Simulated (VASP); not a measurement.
# Nb3B5 (P-6m2) in VASP: notebook, part 2 of 2

VASP 6.6.1. Earlier steps stand in the parts before.

## Step 5: Relaxation of cell and atoms, PBE

This run uses another cell than the first one, of 10.31 Å³/atom, 1.017 times its volume.

File INCAR:

```
SYSTEM = Nb3B5
PREC     = Accurate       ! precision mode
ENCUT    = 600            ! plane-wave cutoff, eV
EDIFF    = 1E-6           ! SCF threshold, eV
ISMEAR   = 0              ! smearing method
SIGMA    = 0.2            ! smearing width, eV
LREAL    = .FALSE.        ! projectors in reciprocal space
LASPH    = .TRUE.         ! aspherical terms in the spheres
NELM     = 60             ! most SCF steps
ALGO     = Normal         ! electronic algorithm
ISIF     = 3              ! what is computed and relaxed
LWAVE    = .FALSE.        ! write WAVECAR
LCHARG   = .FALSE.        ! write CHGCAR
GGA      = PE             ! functional
IBRION   = 2              ! ionic algorithm
NSW      = 36             ! ionic steps
EDIFFG   = -0.08          ! ionic threshold
```

File KPOINTS:

```
Automatic mesh
0
G
  6 6 2
  0 0 0
```

File POSCAR:

```
Nb3B5
1.0
    3.1500000000      0.0000000000      0.0000000000
   -1.5750000000      2.7279800200      0.0000000000
    0.0000000000      0.0000000000      9.6000000000
Nb B
3 5
Direct
    0.0000000000      0.0000000000      0.1560000000
    0.0000000000      0.0000000000      0.8440000000
    0.0000000000      0.0000000000      0.5000000000
    0.3333333300      0.6666666700      0.0000000000
    0.3333333300      0.6666666700      0.3280000000
    0.6666666700      0.3333333300      0.3280000000
    0.3333333300      0.6666666700      0.6720000000
    0.6666666700      0.3333333300      0.6720000000
```

Potentials or basis: VASP PAW PBE potentials, release 64 (Nb_sv, B).

Launch:

```bash
> cat potpaw_PBE.64/Nb_sv/POTCAR potpaw_PBE.64/B/POTCAR > POTCAR
> mpirun -np 1 vasp_std > vasp.out
```

OUTCAR:

```text
SYSTEM = Nb3B5
   PREC = Accurate
   ENCUT = 600
   EDIFF = 1E-6
   ISMEAR = 0
   LREAL = .FALSE.
   LASPH = .TRUE.
   NELM = 60
   ISIF = 3
   GGA = PE
   IBRION = 2
   NSW = 36
   EDIFFG = -0.08

 ion  position               nearest neighbor table
   1  0.000  0.000  0.156-   4 2.36   4 2.36   4 2.36   6 2.46   5 2.46   6 2.46   5 2.46   6 2.46
                             5 2.46   2 3.00
   2  0.000  0.000  0.844-   4 2.36   4 2.36   4 2.36   8 2.46   7 2.46   8 2.46   7 2.46   8 2.46
                             7 2.46   1 3.00
   3  0.000  0.000  0.500-   5 2.46   6 2.46   7 2.46   8 2.46   5 2.46   7 2.46   6 2.46   8 2.46
                             6 2.46   8 2.46   5 2.46   7 2.46
   4  0.333  0.667  0.000-   1 2.36   2 2.36   1 2.36   2 2.36   1 2.36   2 2.36
   5  0.333  0.667  0.328-   6 1.82   6 1.82   6 1.82   3 2.46   1 2.46   3 2.46   1 2.46   3 2.46
                             1 2.46
   6  0.667  0.333  0.328-   5 1.82   5 1.82   5 1.82   3 2.46   1 2.46   3 2.46   1 2.46   3 2.46
                             1 2.46
   7  0.333  0.667  0.672-   8 1.82   8 1.82   8 1.82   3 2.46   2 2.46   3 2.46   2 2.46   3 2.46
[... 199 lines left out ...]
  Total       -2.9923328     -2.9923328     -0.4566654     -0.0000000      0.0000000      0.0000000
  in kB      -58.1162395    -58.1162394     -8.8692263     -0.0000000      0.0000000      0.0000000
  external PRESSURE =     -41.7005684 kB  Pullay stress =       0.0000000 kB
[... 155 lines left out ...]
--------------------------------------- Ionic step        5  -------------------------------------------

 number of electron      54.0000002 magnetization

 Free energy of the ion-electron system (eV)
  ---------------------------------------------------
  ext. energy  EPLUGINS =         0.00000000
  ---------------------------------------------------
  free energy    TOTEN  =       -69.41480384 eV

  energy without entropy =      -69.37711924  energy(sigma->0) =      -69.39596154

 E-fermi :  11.1035     XC(G=0): -12.8060

 val. band max:       11.0004546992   @ k =   0.5000   0.0000   0.0000
 cond. band min:      11.1183603324   @ k =   0.3333   0.3333   0.5000
 fundamental gap:      0.1179056332
 Fermi energy:        11.1035212531

 k-point     1 :       0.0000    0.0000    0.0000
  band No.  band energies     occupation
      1     -44.4879      2.00000
      2     -43.6345      2.00000
      3     -43.6093      2.00000
      4     -20.7935      2.00000
      5     -20.2394      2.00000
      6     -20.2394      2.00000
[... 514 lines left out ...]
  FREE ENERGIE OF THE ION-ELECTRON SYSTEM (eV)
  ---------------------------------------------------
  free  energy   TOTEN  =       -69.4148038385 eV

  energy  without entropy=      -69.3771192407  energy(sigma->0) =      -69.39596154

 reached required accuracy - stopping structural energy minimisation
```

Run time: 2.4 min. Hardware: 1 thread of Intel Xeon 6975P-C (Granite Rapids), shared host; peak memory 0.26 GiB.

Results:

- Free energy: -69.4148 eV
- Relaxed volume: 10.16 Å³/atom
- Relaxed cell: a = 3.118 Å, b = 3.118 Å, c = 9.650 Å, α = 90.00°, β = 90.00°, γ = 120.00°
- Space group after relaxing (to 0.05 Å): P-6m2 (No. 187)
- Energy gained by relaxing: 6.8 meV/atom
- Ionic steps: 5
- Pressure after relaxing: -0.1 GPa
- Largest force after relaxing: 0.074 eV/Å
- Band gap on the k mesh: zero (band 27 reaches 11.47 eV, above the bottom of band 28 at 11.13 eV)

Forces on the atoms (eV/Å):
```
Nb   0.000  0.000 -0.074
Nb   0.000  0.000  0.074
Nb   0.000  0.000  0.000
B    0.000  0.000  0.000
B    0.000  0.000  0.069
B    0.000  0.000 -0.068
B    0.000  0.000 -0.069
B    0.000  0.000  0.068
```

Stress tensor (GPa, compression positive):
```
 0.11  0.00  0.00
 0.00  0.11  0.00
 0.00  0.00 -0.50
```

The path:
| step | energy change (eV) | largest force (eV/Å) | pressure (GPa) | volume (Å³) |
| --- | --- | --- | --- | --- |
| 1 | 0.0000 | 0.4940 | -4.17 | 82.49 |
| 2 | -0.0142 | 0.1396 | 6.66 | 79.32 |
| 3 | -0.0436 | 0.2886 | 1.56 | 80.73 |
| 4 | -0.0544 | 0.0917 | -0.24 | 81.30 |
| 5 | -0.0545 | 0.0735 | -0.09 | 81.25 |

Final structure:
```xyz
8
Lattice="3.1182 0.0000 0.0000 -1.5591 2.7004 0.0000 0.0000 0.0000 9.6495" Properties=species:S:1:pos:R:3 pbc="T T T"
Nb    0.0000    0.0000    1.5259
Nb    0.0000    0.0000    8.1237
Nb    0.0000    0.0000    4.8248
B     0.0000    1.8003    0.0000
B     0.0000    1.8003    3.1758
B     1.5591    0.9001    3.1368
B     0.0000    1.8003    6.4737
B     1.5591    0.9001    6.5127
```

Caveat: the k points lie up to 0.39 Å⁻¹ apart in the final cell; the relaxation stopped at a loose force limit of 0.08 eV/Å, so its end isn't a converged minimum.

## Step 6: Overview

| task | cell | k mesh | cutoff (eV) | smearing | gap on the mesh (eV) | pressure (GPa) | largest force (eV/Å) |
| --- | --- | --- | --- | --- | --- | --- | --- |
| single point | a = 3.119, b = 3.119, c = 9.632 Å, angles 90.0, 90.0, 120.0°, 8 atoms | 6 × 6 × 2 | 520 | gaussian 0.2 eV | none | 0.3 | 0.05 |
| single point | a = 3.121, b = 3.121, c = 9.643 Å, angles 90.0, 90.0, 120.0°, 8 atoms | 12 × 12 × 2 | 520 | gaussian 0.2 eV | none | -0.3 | 0.01 |
| single point | a = 3.121, b = 3.121, c = 9.643 Å, angles 90.0, 90.0, 120.0°, 8 atoms | 12 × 12 × 4 | 520 | gaussian 0.1 eV | none | -0.4 | 0.01 |
| relaxation of cell and atoms | relaxed from a = 3.150, b = 3.150, c = 9.600 Å, angles 90.0, 90.0, 120.0°, 8 atoms | 6 × 6 × 2 | 600 | gaussian 0.2 eV | none | -0.1 | 0.07 |

Alike in all rows: level PBE; potentials or basis VASP PAW PBE potentials, release 64 (Nb_sv, B); no spin polarisation.

Caveats: some runs use coarse meshes; the relaxation stopped at a loose force limit of 0.08 eV/Å, so its end isn't a converged minimum (some runs).

Absolute energies hang on the potentials; compare differences alone.
